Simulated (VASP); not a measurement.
# Cd (P-1) in VASP: single point with PBE

Aim: the single point of Cd with PBE.

Everything below comes from runs of VASP 6.6.1. Logs are shortened: lines on timing, memory, paths and dates and some standing lists are left out, and cuts for length are marked.

## Step 1: The cell of the first run

The typed cell holds 1 atom: a = 3.745 Å, b = 3.757 Å, c = 9.762 Å, α = 79.33°, β = 89.94°, γ = 60.14°.

## Step 2: Single point, PBE (Hg replaced by Cd, lengths x 1.055, strained)

The input, INCAR:

```
SYSTEM = Cd
PREC = Accurate
ENCUT = 520
EDIFF = 1E-7
ISMEAR = 0
SIGMA = 0.02
LREAL = .FALSE.
LASPH = .TRUE.
NELM = 80
ALGO = Normal
ISIF = 2
LWAVE = .FALSE.
LCHARG = .FALSE.
GGA = PE
NBANDS = 12
```

The input, KPOINTS:

```
regular mesh
0
G
  8 8 4
  0 0 0
```

The input, POSCAR:

```
Cd
1.0
    3.7446235939      0.0000000000      0.0000000000
    1.8705237432      3.2578380225      0.0000000000
    0.0097083427      2.0787037575      9.5378658121
Cd
1
Direct
    0.5000000000      0.0000000000      0.0000000000
```

Potentials or basis: VASP PAW PBE potentials, release 64 (Cd).

Command:

```
$ cat potpaw_PBE.64/Cd/POTCAR > POTCAR
$ mpirun -np 1 vasp_std > vasp.out
```

OUTCAR:

```text
SYSTEM = Cd
   PREC = Accurate
   ENCUT = 520
   EDIFF = 1E-7
   ISMEAR = 0
   LREAL = .FALSE.
   LASPH = .TRUE.
   NELM = 80
   ISIF = 2
   GGA = PE

 ion  position               nearest neighbor table
   1  0.500  0.000  0.000-

  LATTYP: Found a triclinic cell.
 ALAT       =     6.4917939122
 B/A-ratio  =     0.5768241636
 C/A-ratio  =     1.9776937970
 COS(alpha) =     0.0004776338
 COS(beta)  =     0.3363483479
 COS(gamma) =     0.8649608125

  Lattice vectors:

 A1 = (  -5.6151473371,  -3.2578380225,   0.0000000000)
 A2 = (  -3.7446235939,   0.0000000000,   0.0000000000)
 A3 = (  -0.0061322352,  -8.5943798025,  -9.5378658121)

Analysis of symmetry for initial positions (statically):
=====================================================================
 Subroutine PRICEL returns:
 Original cell was already a primitive cell.

 Routine SETGRP: Setting up the symmetry group for a
 triclinic supercell.

 Subroutine GETGRP returns: Found  2 space group operations
 (whereof  2 operations were pure point group operations)
 out of a pool of  2 trial point group operations.

The static configuration has the point symmetry S_2 .

Analysis of symmetry for dynamics (positions and initial velocities):
=====================================================================
 Subroutine PRICEL returns:
 Original cell was already a primitive cell.

 Routine SETGRP: Setting up the symmetry group for a
 triclinic supercell.

 Subroutine GETGRP returns: Found  2 space group operations
 (whereof  2 operations were pure point group operations)
 out of a pool of  2 trial point group operations.

The dynamic configuration has the point symmetry S_2 .

 Subroutine INISYM returns: Found  2 space group operations
 (whereof  2 operations are pure point group operations),
 and found     1 'primitive' translations

----------------------------------------------------------------------------------------

                                     Primitive cell

  volume of cell :     116.3560

  direct lattice vectors                    reciprocal lattice vectors
     3.744623594  0.000000000  0.000000000     0.267049538 -0.153329447  0.033145139
     1.870523743  3.257838023  0.000000000     0.000000000  0.306952032 -0.066897811
     0.009708343  2.078703758  9.537865812     0.000000000  0.000000000  0.104845258

  length of vectors
     3.744623594  3.756643136  9.761761512     0.309715959  0.314157392  0.104845258

  position of ions in fractional coordinates (direct lattice)
     0.500000000  0.000000000  0.000000000

  ion indices of the primitive-cell ions
   primitive index   ion index
                 1           1

----------------------------------------------------------------------------------------

 KPOINTS: regular mesh

Automatic generation of k-mesh.
 Grid dimensions read from file:
 generate k-points for:    8    8    4

 Generating k-lattice:

  Cartesian coordinates                     Fractional coordinates (reciprocal lattice)
     0.033381192 -0.019166181  0.004143142     0.125000000  0.000000000  0.000000000
     0.000000000  0.038369004 -0.008362226     0.000000000  0.125000000  0.000000000
     0.000000000  0.000000000  0.026211314     0.000000000  0.000000000  0.250000000

  Length of vectors
     0.038714495  0.039269674  0.026211314

  Shift w.r.t. Gamma in fractional coordinates (k-lattice)
     0.000000000  0.000000000  0.000000000

 Subroutine IBZKPT returns following result:
 ===========================================

 Found    132 irreducible k-points:

 Following reciprocal coordinates:
            Coordinates               Weight
  0.000000  0.000000  0.000000      1.000000
  0.125000  0.000000 -0.000000      2.000000
  0.250000  0.000000 -0.000000      2.000000
  0.375000  0.000000  0.000000      2.000000
  0.500000  0.000000 -0.000000      1.000000
  0.000000  0.125000  0.000000      2.000000
[... 16 lines left out ...]
  0.125000  0.375000 -0.000000      2.000000
  0.250000  0.375000  0.000000      2.000000
 [... further k-points ...]
   k-points           NKPTS =    132   k-points in BZ     NKDIM =    132   number of bands    NBANDS=     12
   number of dos      NEDOS =    301   number of ions     NIONS =      1
   total plane-waves  NPLWV =  62720
   dimension x,y,z NGX =    28 NGY =   28 NGZ =   80
   dimension x,y,z NGXF=    56 NGYF=   56 NGZF=  160
   ions per type =               1
   NGX,Y,Z   is equivalent  to a cutoff of  12.43, 12.39, 13.62 a.u.
   NGXF,Y,Z  is equivalent  to a cutoff of  24.86, 24.78, 27.25 a.u.
 SYSTEM =  Cd
   PREC   = accura    normal or accurate (medium, high low for compatibility)
   ISTART =      0    job   : 0-new  1-cont  2-samecut
   ICHARG =      2    charge: 1-file 2-atom 10-const
   ISPIN  =      1    spin polarized calculation?
   LNONCOLLINEAR =      F non collinear calculations
   LSORBIT =      F    spin-orbit coupling
   LASPH  =      T    aspherical Exc in radial PAW
   ENCUT  =  520.0 eV  38.22 Ry    6.18 a.u.   6.96  6.98 18.15*2*pi/ulx,y,z
   NELM   =     80;   NELMIN=  2; NELMDL= -5     # of ELM steps
   EDIFF  = 0.1E-06   stopping-criterion for ELM
   LREAL  =      F    real-space projection
   EDIFFG = 0.1E-05   stopping-criterion for IOM
   NSW    =      0    number of steps for IOM
   IBRION =     -1    ionic relax: 0-MD 1-quasi-New 2-CG
   NFREE  =      0    steps in history (QN), initial steepest desc. (CG)
   ISIF   =      2    stress and relaxation
   ISYM   =      2    0-nonsym 1-usesym 2-fastsym
   POTIM  = 0.5000    time-step for ionic-motion
   TEBEG  =    0.0;   TEEND  =   0.0 temperature during run
   PSTRESS=    0.0 pullay stress
   NELECT =      12.0000    total number of electrons
   NUPDOWN=      -1.0000    fix difference up-down
   EMIN   =  10.00;   EMAX   =-10.00  energy-range for DOS
   EFERMI =   0.00;   METHOD = LEGACY
   ISMEAR =     0;   SIGMA  =   0.02  broadening in eV -4-tet -1-fermi 0-gaus
   EFERMI_NEDOS =   21; number of points for ismear=-14 and -15
   IALGO  =     38    algorithm
   IMIX   =      4    mixing-type and parameters
     AMIX     =   0.40;   BMIX     =  1.00
     AMIX_MAG =   1.60;   BMIX_MAG =  1.00
  volume/ion in A,a.u.               =     116.36       785.21
  Fermi-wavevector in a.u.,A,eV,Ry     =   0.767725  1.450790  8.019294  0.589402
  Thomas-Fermi vector in A             =   1.868343
   LORBIT       =      0    0 simple, 1 ext, 2 COOP (PROOUT), +10 PAW based schemes
   GGA     = PE    functional components
   LHFCALC =     F    Hartree Fock is set to
   AEXX    =    0.0000 exact exchange contribution
   IVDW    =     0    specifies the selected vdW correction
   LEPSILON=     F    determine dielectric tensor
   LRPA    =     F    only Hartree local field effects (RPA)
 non-spin polarized calculation
 Gauss-broadening in eV      SIGMA  =   0.02
  energy-cutoff  :      520.00
  volume of cell :      116.36
 maximum number of plane-waves:      3156
   NGX = 13   NGY = 13   NGZ = 37

 number of electron      11.9999997 magnetization

 Free energy of the ion-electron system (eV)
  ---------------------------------------------------
  ext. energy  EPLUGINS =         0.00000000
  ---------------------------------------------------
  free energy    TOTEN  =        -0.20422886 eV

  energy without entropy =       -0.20422886  energy(sigma->0) =       -0.20422886

 E-fermi :  -2.8267     XC(G=0):  -3.7540

 val. band max:       -2.9324309097   @ k =  -0.3750   0.3750   0.5000
 cond. band min:      -1.9628126471   @ k =   0.0000   0.5000   0.5000
 fundamental gap:      0.9696182626
 Fermi energy:        -2.8266772562

 k-point     1 :       0.0000    0.0000    0.0000
  band No.  band energies     occupation
      1     -10.6649      2.00000
      2     -10.5768      2.00000
      3     -10.5711      2.00000
      4     -10.4747      2.00000
      5     -10.4733      2.00000
      6      -6.5347      2.00000
      7      -1.5745      0.00000
      8       0.6469      0.00000
      9       4.0448      0.00000
     10       4.8505      0.00000
     11       6.8744      0.00000
     12       6.9321      0.00000

 k-point     2 :       0.1250    0.0000   -0.0000
  band No.  band energies     occupation
      1     -10.6447      2.00000
      2     -10.5785      2.00000
      3     -10.5435      2.00000
      4     -10.4942      2.00000
      5     -10.4786      2.00000
      6      -6.3130      2.00000
      7      -1.3362      0.00000
      8       0.8746      0.00000
      9       4.1965      0.00000
     10       5.0062      0.00000
     11       5.1397      0.00000
     12       6.2013      0.00000

 k-point     3 :       0.2500    0.0000   -0.0000
  band No.  band energies     occupation
      1     -10.6463      2.00000
      2     -10.5460      2.00000
      3     -10.5425      2.00000
      4     -10.4890      2.00000
      5     -10.4663      2.00000
      6      -5.6350      2.00000
      7      -0.6435      0.00000
      8       1.5574      0.00000
      9       2.1755      0.00000
     10       4.6576      0.00000
     11       5.1228      0.00000
     12       5.9229      0.00000

 k-point     4 :       0.3750    0.0000    0.0000
  band No.  band energies     occupation
      1     -10.6776      2.00000
      2     -10.5892      2.00000
      3     -10.4994      2.00000
      4     -10.4898      2.00000
      5     -10.3870      2.00000
      6      -4.5017      2.00000
      7      -0.3653      0.00000
      8       0.4152      0.00000
      9       2.6984      0.00000
     10       4.3527      0.00000
     11       4.4734      0.00000
     12       5.8035      0.00000

 k-point     5 :       0.5000    0.0000   -0.0000
  band No.  band energies     occupation
      1     -10.6921      2.00000
      2     -10.6080      2.00000
      3     -10.5037      2.00000
      4     -10.4668      2.00000
      5     -10.3535      2.00000
      6      -3.3940      2.00000
      7      -1.9521      0.00000
      8       1.2614      0.00000
      9       3.2841      0.00000
     10       4.0797      0.00000
     11       4.3216      0.00000
     12       4.3569      0.00000
[... 228 lines left out ...]
      1     -10.6305      2.00000
      2     -10.5684      2.00000
      3     -10.5397      2.00000
      4     -10.5024      2.00000
      5     -10.4182      2.00000
      6      -4.9620      2.00000
      7      -0.0177      0.00000
      8       0.8993      0.00000
      9       2.3773      0.00000
     10       3.2048      0.00000
     11       4.6121      0.00000
     12       5.8634      0.00000

 k-point    22 :       0.0000    0.3750   -0.0000
  band No.  band energies     occupation
      1     -10.6799      2.00000
      2     -10.5890      2.00000
      3     -10.4977      2.00000
      4     -10.4903      2.00000
      5     -10.3874      2.00000
      6      -4.5169      2.00000
      7      -0.3937      0.00000
      8       0.3692      0.00000
      9       2.8816      0.00000
     10       4.3192      0.00000
     11       4.4179      0.00000
     12       5.2143      0.00000

 k-point    23 :       0.1250    0.3750   -0.0000
  band No.  band energies     occupation
      1     -10.6305      2.00000
      2     -10.5685      2.00000
      3     -10.5396      2.00000
      4     -10.5024      2.00000
      5     -10.4180      2.00000
      6      -4.9608      2.00000
      7      -0.0168      0.00000
      8       0.8966      0.00000
      9       2.3797      0.00000
     10       3.2090      0.00000
     11       4.6097      0.00000
     12       5.8614      0.00000

 k-point    24 :       0.2500    0.3750    0.0000
  band No.  band energies     occupation
      1     -10.6284      2.00000
      2     -10.5683      2.00000
      3     -10.5399      2.00000
      4     -10.5036      2.00000
      5     -10.4185      2.00000
      6      -4.9552      2.00000
      7       0.0002      0.00000
      8       0.9394      0.00000
      9       2.3156      0.00000
     10       3.1478      0.00000
     11       4.7932      0.00000
     12       6.0235      0.00000

 [... further k-points ...]

------------------------ aborting loop because EDIFF is reached ----------------------------------------

  FORCE on cell =-STRESS in cart. coord.  units (eV):
  Direction    XX          YY          ZZ          XY          YZ          ZX
  --------------------------------------------------------------------------------------
  -------------------------------------------------------------------------------------
  Total       -0.3709068     -0.3738428     -0.0018460      0.0001534     -0.0000274     -0.0000324
  in kB       -5.1072425     -5.1476700     -0.0254186      0.0021122     -0.0003769     -0.0004461
  external PRESSURE =      -3.4267770 kB  Pullay stress =       0.0000000 kB

 VOLUME and BASIS-vectors are now :
 -----------------------------------------------------------------------------
  energy-cutoff  :      520.00
  volume of cell :      116.36
      direct lattice vectors                 reciprocal lattice vectors
     3.744623594  0.000000000  0.000000000     0.267049538 -0.153329447  0.033145139
     1.870523743  3.257838023  0.000000000     0.000000000  0.306952032 -0.066897811
     0.009708343  2.078703758  9.537865812     0.000000000  0.000000000  0.104845258

 POSITION                                       TOTAL-FORCE (eV/Angst)
 -----------------------------------------------------------------------------------
      1.87231      0.00000      0.00000        -0.000000      0.000000      0.000000
 -----------------------------------------------------------------------------------
    total drift:                                0.000000     -0.000000     -0.000000

  FREE ENERGIE OF THE ION-ELECTRON SYSTEM (eV)
  ---------------------------------------------------
  free  energy   TOTEN  =        -0.2042288556 eV

  energy  without entropy=       -0.2042288556  energy(sigma->0) =       -0.20422886
```

It took 2.3 min on 1 thread of Intel Xeon Platinum 8259CL at 2.50GHz (Skylake/Cascade Lake), shared host; peak memory 0.35 GiB.

Results:

| Property | Result |
| --- | --- |
| Free energy | -0.2042 eV |
| Pressure | -0.3 GPa |
| Band gap on the k mesh | 0.97 eV (least direct gap 1.44 eV) |

Caveat: the cell differs from its parent crystal (Hg replaced by Cd, lengths x 1.055, strained).
